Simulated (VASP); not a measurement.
# CaO (Fm-3m) in VASP: notebook

CaO is run at these levels: PBE; tasks: single point.

Everything below comes from runs of VASP 6.6.1. Logs are shortened: lines on timing, memory, paths and dates and some standing lists are left out, and cuts for length are marked.

**1. The cell of the first run**

The structure is cubic, space group Fm-3m (No. 225). Conventional cell: a = 4.732 Å, b = 4.732 Å, c = 4.732 Å, α = 90.00°, β = 90.00°, γ = 90.00°. Ca (site symmetry m-3m) has 6 O at 2.37 Å within 3.1 Å. O (site symmetry m-3m) has 6 Ca at 2.37 Å within 3.1 Å.

**2. Single point, PBE (13.24 Å³/atom)**

Contents of INCAR:

```
PREC = Accurate ; ENCUT = 600
EDIFF = 1E-6 ; ISMEAR = 0
SIGMA = 0.02 ; LREAL = F
LASPH = T ; NELM = 120
ALGO = Normal ; ISIF = 2
LWAVE = F ; LCHARG = F
GGA = PE ; NBANDS = 15
GGA_COMPAT = F
```

Contents of KPOINTS:

```
Automatic mesh
0
Gamma
  8 8 8
```

Contents of POSCAR:

```
CaO
1.0
    0.0000000000      2.3657552891      2.3657552891
    2.3657552891      0.0000000000      2.3657552891
    2.3657552891      2.3657552891      0.0000000000
Ca O
1 1
Direct
    0.0000000000      0.0000000000      0.0000000000
    0.5000000000      0.5000000000      0.5000000000
```

Potentials or basis: VASP PAW PBE potentials, release 64 (Ca_sv, O).

Launch:

```console
$ cat potpaw_PBE.64/Ca_sv/POTCAR potpaw_PBE.64/O/POTCAR > POTCAR
$ mpirun -np 1 vasp_std > vasp.out
```

OUTCAR:

```text
PREC = Accurate
   ENCUT = 600
   EDIFF = 1E-6
   ISMEAR = 0
   LREAL = F
   LASPH = T
   NELM = 120
   ISIF = 2
   GGA = PE

 ion  position               nearest neighbor table
   1  0.000  0.000  0.000-   2 2.37   2 2.37   2 2.37   2 2.37   2 2.37   2 2.37
   2  0.500  0.500  0.500-   1 2.37   1 2.37   1 2.37   1 2.37   1 2.37   1 2.37

  LATTYP: Found a face centered cubic cell.
 ALAT       =     4.7315105782

  Lattice vectors:

 A1 = (   0.0000000000,   2.3657552891,   2.3657552891)
 A2 = (   2.3657552891,   0.0000000000,   2.3657552891)
 A3 = (   2.3657552891,   2.3657552891,   0.0000000000)

Analysis of symmetry for initial positions (statically):
=====================================================================
 Subroutine PRICEL returns:
 Original cell was already a primitive cell.

 Routine SETGRP: Setting up the symmetry group for a
 face centered cubic supercell.

 Subroutine GETGRP returns: Found 48 space group operations
 (whereof 48 operations were pure point group operations)
 out of a pool of 48 trial point group operations.

The static configuration has the point symmetry O_h .

Analysis of symmetry for dynamics (positions and initial velocities):
=====================================================================
 Subroutine PRICEL returns:
 Original cell was already a primitive cell.

 Routine SETGRP: Setting up the symmetry group for a
 face centered cubic supercell.

 Subroutine GETGRP returns: Found 48 space group operations
 (whereof 48 operations were pure point group operations)
 out of a pool of 48 trial point group operations.

The dynamic configuration has the point symmetry O_h .

 Subroutine INISYM returns: Found 48 space group operations
 (whereof 48 operations are pure point group operations),
 and found     1 'primitive' translations

----------------------------------------------------------------------------------------

                                     Primitive cell

  volume of cell :      26.4813

  direct lattice vectors                    reciprocal lattice vectors
     0.000000000  2.365755289  2.365755289    -0.211348994  0.211348994  0.211348994
     2.365755289  0.000000000  2.365755289     0.211348994 -0.211348994  0.211348994
     2.365755289  2.365755289  0.000000000     0.211348994  0.211348994 -0.211348994

  length of vectors
     3.345683215  3.345683215  3.345683215     0.366067195  0.366067195  0.366067195

  position of ions in fractional coordinates (direct lattice)
     0.000000000  0.000000000  0.000000000
     0.500000000  0.500000000  0.500000000

  ion indices of the primitive-cell ions
   primitive index   ion index
                 1           1
                 2           2

----------------------------------------------------------------------------------------

 KPOINTS: Automatic mesh

Automatic generation of k-mesh.
 Grid dimensions read from file:
 generate k-points for:    8    8    8

 Generating k-lattice:

  Cartesian coordinates                     Fractional coordinates (reciprocal lattice)
    -0.026418624  0.026418624  0.026418624     0.125000000  0.000000000  0.000000000
     0.026418624 -0.026418624  0.026418624     0.000000000  0.125000000  0.000000000
     0.026418624  0.026418624 -0.026418624     0.000000000  0.000000000  0.125000000

  Length of vectors
     0.045758399  0.045758399  0.045758399

  Shift w.r.t. Gamma in fractional coordinates (k-lattice)
     0.000000000  0.000000000  0.000000000

 Subroutine IBZKPT returns following result:
 ===========================================

 Found     29 irreducible k-points:

 Following reciprocal coordinates:
            Coordinates               Weight
  0.000000  0.000000  0.000000      1.000000
  0.125000  0.000000  0.000000      8.000000
  0.250000  0.000000  0.000000      8.000000
  0.375000  0.000000  0.000000      8.000000
  0.500000  0.000000  0.000000      4.000000
  0.125000  0.125000  0.000000      6.000000
[... 16 lines left out ...]
  0.500000  0.250000  0.125000     48.000000
 -0.375000  0.250000  0.125000     24.000000
 [... further k-points ...]
   k-points           NKPTS =     29   k-points in BZ     NKDIM =     29   number of bands    NBANDS=     15
   number of dos      NEDOS =    301   number of ions     NIONS =      2
   total plane-waves  NPLWV =  21952
   dimension x,y,z NGX =    28 NGY =   28 NGZ =   28
   dimension x,y,z NGXF=    56 NGYF=   56 NGZF=   56
   ions per type =               1   1
   NGX,Y,Z   is equivalent  to a cutoff of  13.91, 13.91, 13.91 a.u.
   NGXF,Y,Z  is equivalent  to a cutoff of  27.83, 27.83, 27.83 a.u.
 SYSTEM =  unknown system
   PREC   = accura    normal or accurate (medium, high low for compatibility)
   ISTART =      0    job   : 0-new  1-cont  2-samecut
   ICHARG =      2    charge: 1-file 2-atom 10-const
   ISPIN  =      1    spin polarized calculation?
   LNONCOLLINEAR =      F non collinear calculations
   LSORBIT =      F    spin-orbit coupling
   LASPH  =      T    aspherical Exc in radial PAW
   ENCUT  =  600.0 eV  44.10 Ry    6.64 a.u.   6.68  6.68  6.68*2*pi/ulx,y,z
   NELM   =    120;   NELMIN=  2; NELMDL= -5     # of ELM steps
   EDIFF  = 0.1E-05   stopping-criterion for ELM
   LREAL  =      F    real-space projection
   EDIFFG = 0.1E-04   stopping-criterion for IOM
   NSW    =      0    number of steps for IOM
   IBRION =     -1    ionic relax: 0-MD 1-quasi-New 2-CG
   NFREE  =      0    steps in history (QN), initial steepest desc. (CG)
   ISIF   =      2    stress and relaxation
   ISYM   =      2    0-nonsym 1-usesym 2-fastsym
   POTIM  = 0.5000    time-step for ionic-motion
   TEBEG  =    0.0;   TEEND  =   0.0 temperature during run
   PSTRESS=    0.0 pullay stress
   NELECT =      16.0000    total number of electrons
   NUPDOWN=      -1.0000    fix difference up-down
   EMIN   =  10.00;   EMAX   =-10.00  energy-range for DOS
   EFERMI =   0.00;   METHOD = LEGACY
   ISMEAR =     0;   SIGMA  =   0.02  broadening in eV -4-tet -1-fermi 0-gaus
   EFERMI_NEDOS =   21; number of points for ismear=-14 and -15
   IALGO  =     38    algorithm
   IMIX   =      4    mixing-type and parameters
     AMIX     =   0.40;   BMIX     =  1.00
     AMIX_MAG =   1.60;   BMIX_MAG =  1.00
  volume/ion in A,a.u.               =      13.24        89.35
  Fermi-wavevector in a.u.,A,eV,Ry     =   1.383997  2.615374 26.061231  1.915446
  Thomas-Fermi vector in A             =   2.508542
   LORBIT       =      0    0 simple, 1 ext, 2 COOP (PROOUT), +10 PAW based schemes
   GGA     = PE    functional components
   LHFCALC =     F    Hartree Fock is set to
   AEXX    =    0.0000 exact exchange contribution
   IVDW    =     0    specifies the selected vdW correction
   LEPSILON=     F    determine dielectric tensor
   LRPA    =     F    only Hartree local field effects (RPA)
 non-spin polarized calculation
 Gauss-broadening in eV      SIGMA  =   0.02
  energy-cutoff  :      600.00
  volume of cell :       26.48
 maximum number of plane-waves:       905
   NGX = 13   NGY = 13   NGZ = 13

 number of electron      15.9999998 magnetization

 Free energy of the ion-electron system (eV)
  ---------------------------------------------------
  ext. energy  EPLUGINS =         0.00000000
  ---------------------------------------------------
  free energy    TOTEN  =       -12.76150807 eV

  energy without entropy =      -12.76150807  energy(sigma->0) =      -12.76150807

 E-fermi :   2.8394     XC(G=0): -10.7073

 val. band max:        2.6235538452   @ k =   0.0000   0.0000   0.0000
 cond. band min:       6.2406685225   @ k =   0.5000   0.5000   0.0000
 fundamental gap:      3.6171146773
 Fermi energy:         2.8394397101

 k-point     1 :       0.0000    0.0000    0.0000
  band No.  band energies     occupation
      1     -34.8247      2.00000
      2     -15.5511      2.00000
      3     -15.5511      2.00000
      4     -15.5511      2.00000
      5     -13.0012      2.00000
      6       2.6236      2.00000
      7       2.6236      2.00000
      8       2.6236      2.00000
      9       7.7307      0.00000
     10       8.9622      0.00000
     11       8.9622      0.00000
     12       8.9622      0.00000
     13      10.5501      0.00000
     14      10.5501      0.00000
     15      17.9936      0.00000

 k-point     2 :       0.1250    0.0000    0.0000
  band No.  band energies     occupation
      1     -34.8063      2.00000
      2     -15.8206      2.00000
      3     -15.5600      2.00000
      4     -15.5600      2.00000
      5     -12.7238      2.00000
      6       2.0745      2.00000
      7       2.3940      2.00000
      8       2.3940      2.00000
      9       8.4201      0.00000
     10       8.9296      0.00000
     11       9.2426      0.00000
     12       9.2426      0.00000
     13      10.9481      0.00000
     14      10.9481      0.00000
     15      18.6253      0.00000

 k-point     3 :       0.2500    0.0000    0.0000
  band No.  band energies     occupation
      1     -34.7616      2.00000
      2     -16.3310      2.00000
      3     -15.5815      2.00000
      4     -15.5815      2.00000
      5     -12.1920      2.00000
      6       1.0334      2.00000
      7       1.9057      2.00000
      8       1.9057      2.00000
      9       9.0223      0.00000
     10       9.9006      0.00000
     11       9.9794      0.00000
     12       9.9794      0.00000
     13      11.9012      0.00000
     14      11.9012      0.00000
     15      19.0651      0.00000

 k-point     4 :       0.3750    0.0000    0.0000
  band No.  band energies     occupation
      1     -34.7163      2.00000
      2     -16.7396      2.00000
      3     -15.6027      2.00000
      4     -15.6027      2.00000
      5     -11.7581      2.00000
      6       0.1886      2.00000
      7       1.4840      2.00000
      8       1.4840      2.00000
      9       9.5186      0.00000
     10      10.8359      0.00000
     11      10.8359      0.00000
     12      11.1236      0.00000
     13      12.9330      0.00000
     14      12.9330      0.00000
     15      18.0300      0.00000
[... 307 lines left out ...]
 k-point    22 :       0.3750    0.2500    0.1250
  band No.  band energies     occupation
      1     -34.7290      2.00000
      2     -16.3738      2.00000
      3     -15.7376      2.00000
      4     -15.6235      2.00000
      5     -12.1500      2.00000
      6       0.7289      2.00000
      7       1.7884      2.00000
      8       2.0954      2.00000
      9       8.0764      0.00000
     10      10.0918      0.00000
     11      10.7158      0.00000
     12      11.0730      0.00000
     13      11.8927      0.00000
     14      13.1966      0.00000
     15      19.5712      0.00000

 k-point    23 :       0.5000    0.2500    0.1250
  band No.  band energies     occupation
      1     -34.6931      2.00000
      2     -16.5516      2.00000
      3     -15.8134      2.00000
      4     -15.6671      2.00000
      5     -11.9916      2.00000
      6       0.5499      2.00000
      7       1.4822      2.00000
      8       1.7518      2.00000
      9       8.6198      0.00000
     10      10.3952      0.00000
     11      11.3480      0.00000
     12      11.5119      0.00000
     13      12.9120      0.00000
     14      14.1808      0.00000
     15      18.0091      0.00000

 k-point    24 :      -0.3750    0.2500    0.1250
  band No.  band energies     occupation
      1     -34.6781      2.00000
      2     -16.6230      2.00000
      3     -15.8307      2.00000
      4     -15.6973      2.00000
      5     -11.9315      2.00000
      6       0.4986      2.00000
      7       1.4498      2.00000
      8       1.4992      2.00000
      9       9.5581      0.00000
     10       9.6410      0.00000
     11      11.6575      0.00000
     12      11.9263      0.00000
     13      13.2129      0.00000
     14      15.0088      0.00000
     15      17.0892      0.00000

 [... further k-points ...]
[... 5 lines left out ...]
  --------------------------------------------------------------------------------------
  -------------------------------------------------------------------------------------
  Total        1.3408897      1.3408897      1.3408897      0.0000000      0.0000000      0.0000000
  in kB       81.1267712     81.1267712     81.1267712      0.0000000      0.0000000      0.0000000
  external PRESSURE =      81.1267712 kB  Pullay stress =       0.0000000 kB

 VOLUME and BASIS-vectors are now :
 -----------------------------------------------------------------------------
  energy-cutoff  :      600.00
  volume of cell :       26.48
      direct lattice vectors                 reciprocal lattice vectors
     0.000000000  2.365755289  2.365755289    -0.211348994  0.211348994  0.211348994
     2.365755289  0.000000000  2.365755289     0.211348994 -0.211348994  0.211348994
     2.365755289  2.365755289  0.000000000     0.211348994  0.211348994 -0.211348994

 POSITION                                       TOTAL-FORCE (eV/Angst)
 -----------------------------------------------------------------------------------
      0.00000      0.00000      0.00000        -0.000000      0.000000      0.000000
      2.36576      2.36576      2.36576         0.000000     -0.000000     -0.000000
 -----------------------------------------------------------------------------------
    total drift:                                0.000000      0.000000      0.000000

  FREE ENERGIE OF THE ION-ELECTRON SYSTEM (eV)
  ---------------------------------------------------
  free  energy   TOTEN  =       -12.7615080679 eV

  energy  without entropy=      -12.7615080679  energy(sigma->0) =      -12.76150807
```

Run time: 15 s. Hardware: 1 thread of Intel Xeon 8481C, shared host; peak memory 0.16 GiB.

Results:

```
Free energy            : -12.7615 eV
Pressure               : 8.1 GPa
Band gap on the k mesh : 3.62 eV (least direct gap 3.98 eV)
```

Caveat: the cell stands under pressure. A k mesh can miss the band edges.

**3. Single point, PBE (13.66 Å³/atom)**

This run uses another cell than the first one, of 13.66 Å³/atom.

Contents of INCAR:

```
SYSTEM = CaO
PREC = Accurate
ENCUT = 600
EDIFF = 1E-6
ISMEAR = 0
SIGMA = 0.02
LREAL = .FALSE.
LASPH = .TRUE.
NELM = 120
ALGO = Normal
ISIF = 2
LWAVE = .FALSE.
LCHARG = .TRUE.
GGA = PE
LELF = .TRUE.
LVHAR = .TRUE.
NBANDS = 15
GGA_COMPAT = .FALSE.
```

Contents of KPOINTS:

```
Automatic mesh
0
G
  8 8 8
  0 0 0
```

Contents of POSCAR:

```
CaO
1.0
    0.0000000000      2.3906598065      2.3906598065
    2.3906598065      0.0000000000      2.3906598065
    2.3906598065      2.3906598065      0.0000000000
Ca O
1 1
Direct
    0.0000000000      0.0000000000      0.0000000000
    0.5000000000      0.5000000000      0.5000000000
```

Potentials or basis: VASP PAW PBE potentials, release 64 (Ca_sv, O).

Launch:

```console
$ cat potpaw_PBE.64/Ca_sv/POTCAR potpaw_PBE.64/O/POTCAR > POTCAR
$ mpirun -np 1 vasp_std > vasp.out
```

OUTCAR:

```text
SYSTEM = CaO
   PREC = Accurate
   ENCUT = 600
   EDIFF = 1E-6
   ISMEAR = 0
   LREAL = .FALSE.
   LASPH = .TRUE.
   NELM = 120
   ISIF = 2
   GGA = PE

 ion  position               nearest neighbor table
   1  0.000  0.000  0.000-   2 2.39   2 2.39   2 2.39   2 2.39   2 2.39   2 2.39
   2  0.500  0.500  0.500-   1 2.39   1 2.39   1 2.39   1 2.39   1 2.39   1 2.39

  LATTYP: Found a face centered cubic cell.
 ALAT       =     4.7813196130

  Lattice vectors:

 A1 = (   0.0000000000,   2.3906598065,   2.3906598065)
 A2 = (   2.3906598065,   0.0000000000,   2.3906598065)
 A3 = (   2.3906598065,   2.3906598065,   0.0000000000)
[... 609 lines left out ...]
     12      11.4975      0.00000
     13      12.7726      0.00000
     14      14.5116      0.00000
     15      16.4798      0.00000

 [... further k-points ...]
[... 5 lines left out ...]
  --------------------------------------------------------------------------------------
  -------------------------------------------------------------------------------------
  Total        0.6805156      0.6805156      0.6805156      0.0000000      0.0000000      0.0000000
  in kB       39.8993072     39.8993072     39.8993072      0.0000000      0.0000000      0.0000000
  external PRESSURE =      39.8993072 kB  Pullay stress =       0.0000000 kB

 VOLUME and BASIS-vectors are now :
 -----------------------------------------------------------------------------
  energy-cutoff  :      600.00
  volume of cell :       27.33
      direct lattice vectors                 reciprocal lattice vectors
     0.000000000  2.390659806  2.390659806    -0.209147282  0.209147282  0.209147282
     2.390659806  0.000000000  2.390659806     0.209147282 -0.209147282  0.209147282
     2.390659806  2.390659806  0.000000000     0.209147282  0.209147282 -0.209147282

 POSITION                                       TOTAL-FORCE (eV/Angst)
 -----------------------------------------------------------------------------------
      0.00000      0.00000      0.00000         0.000000     -0.000000      0.000000
      2.39066      2.39066      2.39066        -0.000000      0.000000     -0.000000
 -----------------------------------------------------------------------------------
    total drift:                                0.000000      0.000000      0.000000

  FREE ENERGIE OF THE ION-ELECTRON SYSTEM (eV)
  ---------------------------------------------------
  free  energy   TOTEN  =       -12.7945762405 eV

  energy  without entropy=      -12.7945762405  energy(sigma->0) =      -12.79457624
```

stdout:

```text
POSCAR found type information on POSCAR CaO
 POSCAR found :  2 types and       2 ions
 scaLAPACK will be used
 LDA part: xc-table for (Slater+PW92), standard interpolation
 POSCAR, INCAR and KPOINTS ok, starting setup
 FFT: planning ... GRIDC
 FFT: planning ... GRID_SOFT
 FFT: planning ... GRID
 WAVECAR not read
 entering main loop
```

Run time: 18 s. Hardware: 1 thread of AMD EPYC (Zen 3), shared host; peak memory 0.13 GiB.

Results:

| Property | Result |
| --- | --- |
| Free energy | -12.7946 eV |
| Pressure | 4.0 GPa |
| Band gap on the k mesh | 3.63 eV (least direct gap 4.00 eV) |

Levels at points of the mesh, in eV from the valence-band top:
```tsv
k point	band 4	band 5	band 6	band 7	band 8	band 9	band 10	band 11	band 12	band 13
(0.00, 0.00, 0.00)	-18.32	-15.56	0.00	0.00	0.00	4.84	6.26	6.26	6.26	7.80
(0.50, 0.00, 0.00)	-18.38	-14.30	-2.68	-1.23	-1.23	7.12	8.44	8.44	8.63	10.55
(0.50, 0.50, 0.00)	-18.56	-15.32	-1.29	-0.37	-0.37	3.63	8.16	8.98	9.64	9.64
```

Caveat: the cell stands under pressure.
